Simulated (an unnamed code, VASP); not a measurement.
**One calculation of HgTe, two programs**

```xyz
2
Lattice="0.0000 2.9536 3.8396 2.9536 0.0000 3.8396 2.9536 2.9536 0.0000" Properties=species:S:1:pos:R:3 pbc="T T T"
Hg    0.0000    0.0000    0.0000
Te    4.4303    4.4303    5.7595
```

Alike in both runs: task single point; functional r2SCAN; k mesh 14 × 14 × 14; occupations gaussian, width 0.15 eV; no spin polarisation.

|  | VASP | unnamed code |
| --- | --- | --- |
| version | VASP 6.6.1 | unnamed code |
| potentials or method | VASP PAW PBE potentials, release 64 (Hg, Te) | scalar-relativistic, plane waves, PAW |
| plane-wave cutoff (eV) | 520 | 500 |
| valence electrons in the cell | 18 | 36 |

```tsv
	VASP	unnamed code	unnamed code less VASP
gap on the k mesh at the Fermi level (eV)	none	none	-
pressure (GPa)	1.8	1.7	-0.10
traceless stress, the component that is largest in VASP (GPa)	-4.10	-4.09	+0.009
```

VASP's potentials were made for PBE, not for r2SCAN. A gap of «none» marks a metal or a gap that the smearing closes. VASP's potentials hold 18 valence electrons a cell and the unnamed code's 36, so a difference there can come from the potentials and not from the codes.

Spin-orbit coupling is off throughout.

Cost of the runs:

- unnamed code: 114 s of wall time on 1 thread of an Intel Xeon at 2.5 GHz (Skylake/Cascade Lake), started by `dft run input.yaml --threads 1 --pin off --max-ram 2560MiB --backend cpu --events-out ev --progress --plain --runs-dir out`.

Each time is that of a single run on a host shared with other jobs, which can slow it. A run may also have computed things that aren't shown. The unnamed code was a development build. These times show the scale of the cost.
